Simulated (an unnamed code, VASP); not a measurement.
## Two plane-wave programs on CO2

```xyz
6
Lattice="-1.9747 1.9747 3.0141 1.9747 -1.9747 3.0141 1.9747 1.9747 -3.0141" Properties=species:S:1:pos:R:3 pbc="T T T"
O     1.3223    0.9874    3.7676
O     0.6525    0.9874    0.7535
O     2.9621    0.6525   -0.7535
O    -0.9874    1.3223    2.2605
C     0.0000    0.0000    0.0000
C     0.0000    1.9747    1.5070
```

Alike in both runs: functional PBEsol; k mesh 8 × 8 × 8; occupations fermi-dirac, width 0.05 eV; no spin polarisation.

```csv
,VASP,unnamed code
version,VASP 6.6.1,unnamed code
potentials or method,"VASP PAW PBE potentials, release 64 (O_h, C_h)",unnamed-code PAW
plane-wave cutoff (eV),1340,420
valence electrons in the cell,32,32
task,single point,band structure
```

```csv
,VASP,unnamed code,unnamed code less VASP
gap on the k mesh at the Fermi level (eV),7.57,7.59,+0.013
least direct gap on the mesh (eV),8.04,8.05,+0.008
pressure (GPa),-6.6,-6.6,+0.02
"traceless stress, the component that is largest in VASP (GPa)",-1.06,-0.98,+0.084
rms of the force components (eV/Å),0.089,0.101,+0.0115
```

VASP's potentials were made for PBE, not for PBEsol. Atom by atom the forces differ by 0.012 eV/Å (rms over components).

Noted on the unnamed code's run: Pulay correction over one GPa.

Run times:

- unnamed code: 4.2 s of wall time on 2 threads of an Intel Xeon 6975P-C (Granite Rapids), started by `dft run input.yaml --threads 2 --pin off --max-ram 5632MiB --backend cpu --events-out ev --progress --plain --runs-dir out`.

Each time is that of a single run on a shared host, so it is rough. A time includes anything else that the run computed. The unnamed code was a development build.
